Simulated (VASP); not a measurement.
# Te2Mo (P-1) in VASP: single point with PBE

Aim: the single point of Te2Mo with PBE.

Everything below comes from runs of VASP 6.6.1. Logs are shortened: lines on timing, memory, paths and dates and some standing lists are left out, and cuts for length are marked.

## 1. The cell of the first run

The typed cell holds 6 atoms: a = 3.557 Å, b = 3.557 Å, c = 15.209 Å, α = 89.33°, β = 88.66°, γ = 60.00°.

## 2. Single point, PBE (the part above a cut slid along it)

INCAR

```
PREC = Accurate
ENCUT = 520
EDIFF = 1E-6
ISMEAR = 0
SIGMA = 0.05
LREAL = F
LASPH = T
NELM = 100
ALGO = Normal
ISIF = 2
LWAVE = F
LCHARG = F
GGA = PE
NBANDS = 35
```

KPOINTS

```
regular mesh
0
Gamma
  9 9 2
```

POSCAR

```
Te2Mo
1.0
   -1.7785332447     -3.0805099428      0.0000000000
    1.7785332447     -3.0805099428      0.0000000000
   -0.1778533245     -0.3080509943     15.2047171722
Te Mo
4 2
Direct
    0.6535572324      0.6666666667      0.1310943429
    0.2702238990      0.3333333333      0.6310943429
    0.6297761010      0.6666666667      0.3689056571
    0.2464427676      0.3333333333      0.8689056571
    0.5916666667      0.6666666667      0.7500000000
    0.3083333333      0.3333333333      0.2500000000
```

Potentials or basis: VASP PAW PBE potentials, release 64 (Te, Mo_sv).

Command:

```console
$ cat potpaw_PBE.64/Te/POTCAR potpaw_PBE.64/Mo_sv/POTCAR > POTCAR
$ mpirun -np 1 vasp_std > vasp.out
```

OUTCAR:

```text
PREC = Accurate
   ENCUT = 520
   EDIFF = 1E-6
   ISMEAR = 0
   LREAL = F
   LASPH = T
   NELM = 100
   ISIF = 2
   GGA = PE

 ion  position               nearest neighbor table
   1  0.654  0.667  0.131-   6 2.74   6 2.74   6 2.74   3 3.62
   2  0.270  0.333  0.631-   5 2.74   5 2.74   5 2.74   4 3.62
   3  0.630  0.667  0.369-   6 2.74   6 2.74   6 2.74   1 3.62
   4  0.246  0.333  0.869-   5 2.74   5 2.74   5 2.74   2 3.62
   5  0.592  0.667  0.750-   2 2.74   4 2.74   2 2.74   4 2.74   4 2.74   2 2.74
   6  0.308  0.333  0.250-   3 2.74   1 2.74   3 2.74   1 2.74   1 2.74   3 2.74

  LATTYP: Found a base centered monoclinic cell.
 ALAT       =     3.5570664894
 B/A-ratio  =     1.7320508076
 C/A-ratio  =     4.2756798155
 COS(beta)  =    -0.0233880937

  Lattice vectors:

 A1 = (   3.5570664894,   0.0000000000,   0.0000000000)
 A2 = (  -1.7785332447,   3.0805099428,   0.0000000000)
 A3 = (  -0.1778533245,  -0.3080509943,  15.2047171722)

Analysis of symmetry for initial positions (statically):
=====================================================================
 Subroutine PRICEL returns:
 Original cell was already a primitive cell.

 Routine SETGRP: Setting up the symmetry group for a
 base centered monoclinic supercell.

 Subroutine GETGRP returns: Found  2 space group operations
 (whereof  1 operations were pure point group operations)
 out of a pool of  4 trial point group operations.

The static configuration has the point symmetry C_1 .
 The point group associated with its full space group is S_2 .

Analysis of symmetry for dynamics (positions and initial velocities):
=====================================================================
 Subroutine PRICEL returns:
 Original cell was already a primitive cell.

 Routine SETGRP: Setting up the symmetry group for a
 base centered monoclinic supercell.

 Subroutine GETGRP returns: Found  2 space group operations
 (whereof  1 operations were pure point group operations)
 out of a pool of  4 trial point group operations.

The dynamic configuration has the point symmetry C_1 .
 The point group associated with its full space group is S_2 .

 Subroutine INISYM returns: Found  2 space group operations
 (whereof  1 operations are pure point group operations),
 and found     1 'primitive' translations

----------------------------------------------------------------------------------------

                                     Primitive cell

  volume of cell :     166.6069

  direct lattice vectors                    reciprocal lattice vectors
    -1.778533245 -3.080509943  0.000000000    -0.281130534 -0.162310789 -0.006576906
     1.778533245 -3.080509943  0.000000000     0.281130534 -0.162310789  0.000000000
    -0.177853324 -0.308050994 15.204717172     0.000000000  0.000000000  0.065769063

  length of vectors
     3.557066489  3.557066489 15.208877391     0.324688196  0.324621578  0.065769063

  position of ions in fractional coordinates (direct lattice)
     0.653557232  0.666666667  0.131094343
     0.270223899  0.333333333  0.631094343
     0.629776101  0.666666667  0.368905657
     0.246442768  0.333333333  0.868905657
     0.591666667  0.666666667  0.750000000
     0.308333333  0.333333333  0.250000000

  ion indices of the primitive-cell ions
   primitive index   ion index
                 1           1
                 2           2
                 3           3
                 4           4
                 5           5
                 6           6

----------------------------------------------------------------------------------------

 KPOINTS: regular mesh

Automatic generation of k-mesh.
 Grid dimensions read from file:
 generate k-points for:    9    9    2

 Generating k-lattice:

  Cartesian coordinates                     Fractional coordinates (reciprocal lattice)
    -0.031236726 -0.018034532 -0.000730767     0.111111111  0.000000000 -0.000000000
     0.031236726 -0.018034532  0.000000000     0.000000000  0.111111111  0.000000000
     0.000000000  0.000000000  0.032884531     0.000000000  0.000000000  0.500000000

  Length of vectors
     0.036076466  0.036069064  0.032884531

  Shift w.r.t. Gamma in fractional coordinates (k-lattice)
     0.000000000  0.000000000  0.000000000

 Subroutine IBZKPT returns following result:
 ===========================================

 Found     82 irreducible k-points:

 Following reciprocal coordinates:
            Coordinates               Weight
  0.000000  0.000000  0.000000      1.000000
  0.111111  0.000000  0.000000      2.000000
 -0.111111 -0.111111  0.000000      2.000000
  0.222222  0.000000  0.000000      2.000000
 -0.222222 -0.222222  0.000000      2.000000
  0.333333  0.000000 -0.000000      2.000000
[... 16 lines left out ...]
  0.111111  0.222222  0.000000      2.000000
  0.000000  0.222222  0.000000      2.000000
 [... further k-points ...]
   k-points           NKPTS =     82   k-points in BZ     NKDIM =     82   number of bands    NBANDS=     35
   number of dos      NEDOS =    301   number of ions     NIONS =      6
   total plane-waves  NPLWV =  94080
   dimension x,y,z NGX =    28 NGY =   28 NGZ =  120
   dimension x,y,z NGXF=    56 NGYF=   56 NGZF=  240
   ions per type =               4   2
   NGX,Y,Z   is equivalent  to a cutoff of  13.09, 13.09, 13.12 a.u.
   NGXF,Y,Z  is equivalent  to a cutoff of  26.17, 26.17, 26.23 a.u.
 SYSTEM =  unknown system
   PREC   = accura    normal or accurate (medium, high low for compatibility)
   ISTART =      0    job   : 0-new  1-cont  2-samecut
   ICHARG =      2    charge: 1-file 2-atom 10-const
   ISPIN  =      1    spin polarized calculation?
   LNONCOLLINEAR =      F non collinear calculations
   LSORBIT =      F    spin-orbit coupling
   LASPH  =      T    aspherical Exc in radial PAW
   ENCUT  =  520.0 eV  38.22 Ry    6.18 a.u.   6.61  6.61 28.28*2*pi/ulx,y,z
   NELM   =    100;   NELMIN=  2; NELMDL= -5     # of ELM steps
   EDIFF  = 0.1E-05   stopping-criterion for ELM
   LREAL  =      F    real-space projection
   EDIFFG = 0.1E-04   stopping-criterion for IOM
   NSW    =      0    number of steps for IOM
   IBRION =     -1    ionic relax: 0-MD 1-quasi-New 2-CG
   NFREE  =      0    steps in history (QN), initial steepest desc. (CG)
   ISIF   =      2    stress and relaxation
   ISYM   =      2    0-nonsym 1-usesym 2-fastsym
   POTIM  = 0.5000    time-step for ionic-motion
   TEBEG  =    0.0;   TEEND  =   0.0 temperature during run
   PSTRESS=    0.0 pullay stress
   NELECT =      52.0000    total number of electrons
   NUPDOWN=      -1.0000    fix difference up-down
   EMIN   =  10.00;   EMAX   =-10.00  energy-range for DOS
   EFERMI =   0.00;   METHOD = LEGACY
   ISMEAR =     0;   SIGMA  =   0.05  broadening in eV -4-tet -1-fermi 0-gaus
   EFERMI_NEDOS =   21; number of points for ismear=-14 and -15
   IALGO  =     38    algorithm
   IMIX   =      4    mixing-type and parameters
     AMIX     =   0.40;   BMIX     =  1.00
     AMIX_MAG =   1.60;   BMIX_MAG =  1.00
  volume/ion in A,a.u.               =      27.77       187.39
  Fermi-wavevector in a.u.,A,eV,Ry     =   1.110482  2.098507 16.778308  1.233171
  Thomas-Fermi vector in A             =   2.247034
   LORBIT       =      0    0 simple, 1 ext, 2 COOP (PROOUT), +10 PAW based schemes
   GGA     = PE    functional components
   LHFCALC =     F    Hartree Fock is set to
   AEXX    =    0.0000 exact exchange contribution
   IVDW    =     0    specifies the selected vdW correction
   LEPSILON=     F    determine dielectric tensor
   LRPA    =     F    only Hartree local field effects (RPA)
 non-spin polarized calculation
 Gauss-broadening in eV      SIGMA  =   0.05
  energy-cutoff  :      520.00
  volume of cell :      166.61
 maximum number of plane-waves:      4545
   NGX = 13   NGY = 13   NGZ = 57

 number of electron      52.0000000 magnetization

 Free energy of the ion-electron system (eV)
  ---------------------------------------------------
  ext. energy  EPLUGINS =         0.00000000
  ---------------------------------------------------
  free energy    TOTEN  =       -36.07249031 eV

  energy without entropy =      -36.07249031  energy(sigma->0) =      -36.07249031

 E-fermi :   7.1320     XC(G=0):  -9.7835

 val. band max:        6.7275515633   @ k =  -0.3333   0.3333   0.0000
 cond. band min:       7.7544018998   @ k =  -0.3333   0.3333   0.0000
 fundamental gap:      1.0268503365
 Fermi energy:         7.1320283492

 k-point     1 :       0.0000    0.0000    0.0000
  band No.  band energies     occupation
      1     -54.0061      2.00000
      2     -54.0061      2.00000
      3     -28.1508      2.00000
      4     -28.1508      2.00000
      5     -28.0488      2.00000
      6     -28.0488      2.00000
[... 27 lines left out ...]
     34      10.0418      0.00000
     35      11.8962      0.00000

 k-point     2 :       0.1111    0.0000    0.0000
  band No.  band energies     occupation
      1     -54.0051      2.00000
      2     -54.0051      2.00000
      3     -28.1479      2.00000
      4     -28.1479      2.00000
      5     -28.0622      2.00000
      6     -28.0622      2.00000
[... 27 lines left out ...]
     34       9.8936      0.00000
     35      12.3764      0.00000

 k-point     3 :      -0.1111   -0.1111    0.0000
  band No.  band energies     occupation
      1     -54.0051      2.00000
      2     -54.0051      2.00000
      3     -28.1479      2.00000
      4     -28.1479      2.00000
      5     -28.0622      2.00000
      6     -28.0622      2.00000
[... 27 lines left out ...]
     34       9.9014      0.00000
     35      12.3694      0.00000
[... 723 lines left out ...]
 k-point    23 :       0.1111    0.2222    0.0000
  band No.  band energies     occupation
      1     -54.0034      2.00000
      2     -54.0034      2.00000
      3     -28.1427      2.00000
      4     -28.1427      2.00000
      5     -28.0847      2.00000
      6     -28.0847      2.00000
[... 27 lines left out ...]
     34      10.1181      0.00000
     35      12.7276      0.00000

 k-point    24 :       0.0000    0.2222    0.0000
  band No.  band energies     occupation
      1     -54.0027      2.00000
      2     -54.0027      2.00000
      3     -28.1405      2.00000
      4     -28.1405      2.00000
      5     -28.0961      2.00000
      6     -28.0961      2.00000
[... 27 lines left out ...]
     34      10.1652      0.00000
     35      12.5841      0.00000

 [... further k-points ...]
[... 5 lines left out ...]
  --------------------------------------------------------------------------------------
  -------------------------------------------------------------------------------------
  Total       -0.0088179     -0.0237288      0.1451552      0.0003802      0.0571679      0.0491055
  in kB       -0.0847977     -0.2281885      1.3958874      0.0036558      0.5497558      0.4722235
  external PRESSURE =       0.3609671 kB  Pullay stress =       0.0000000 kB

 VOLUME and BASIS-vectors are now :
 -----------------------------------------------------------------------------
  energy-cutoff  :      520.00
  volume of cell :      166.61
      direct lattice vectors                 reciprocal lattice vectors
    -1.778533245 -3.080509943  0.000000000    -0.281130534 -0.162310789 -0.006576906
     1.778533245 -3.080509943  0.000000000     0.281130534 -0.162310789  0.000000000
    -0.177853324 -0.308050994 15.204717172     0.000000000  0.000000000  0.065769063

 POSITION                                       TOTAL-FORCE (eV/Angst)
 -----------------------------------------------------------------------------------
      0.00000     -4.10735      1.99325         0.006113      0.006741     -0.005228
     -0.00000     -2.05367      9.59561         0.000378      0.000768     -0.011776
     -0.00000     -4.10735      5.60911        -0.000378     -0.000768      0.011776
     -0.00000     -2.05367     13.21146        -0.006113     -0.006741      0.005228
     -0.00000     -4.10735     11.40354        -0.003889     -0.005139     -0.000724
     -0.00000     -2.05367      3.80118         0.003889      0.005139      0.000724
 -----------------------------------------------------------------------------------
    total drift:                                0.000012      0.000004     -0.000001

  FREE ENERGIE OF THE ION-ELECTRON SYSTEM (eV)
  ---------------------------------------------------
  free  energy   TOTEN  =       -36.0724903057 eV

  energy  without entropy=      -36.0724903057  energy(sigma->0) =      -36.07249031
```

It took 10 min on 1 thread of AMD EPYC 7R43 (Zen 3), shared host; peak memory 0.53 GiB.

Results:

| Property | Result |
| --- | --- |
| Free energy | -36.0725 eV |
| Pressure | 0.0 GPa |
| Largest force | 0.012 eV/Å |
| Band gap on the k mesh | 1.03 eV |

Forces in eV/Å, atoms in the order of the input:
```
Te   0.006  0.007 -0.005
Te   0.000  0.001 -0.012
Te   0.000 -0.001  0.012
Te  -0.006 -0.007  0.005
Mo  -0.004 -0.005 -0.001
Mo   0.004  0.005  0.001
```

Stress tensor (GPa, compression positive):
```
-0.01  0.00  0.05
 0.00 -0.02  0.05
 0.05  0.05  0.14
```

Caveat: the cell differs from its parent crystal (the part above a cut slid along it); spin-orbit coupling is left out, which moves the levels of the heavy elements.
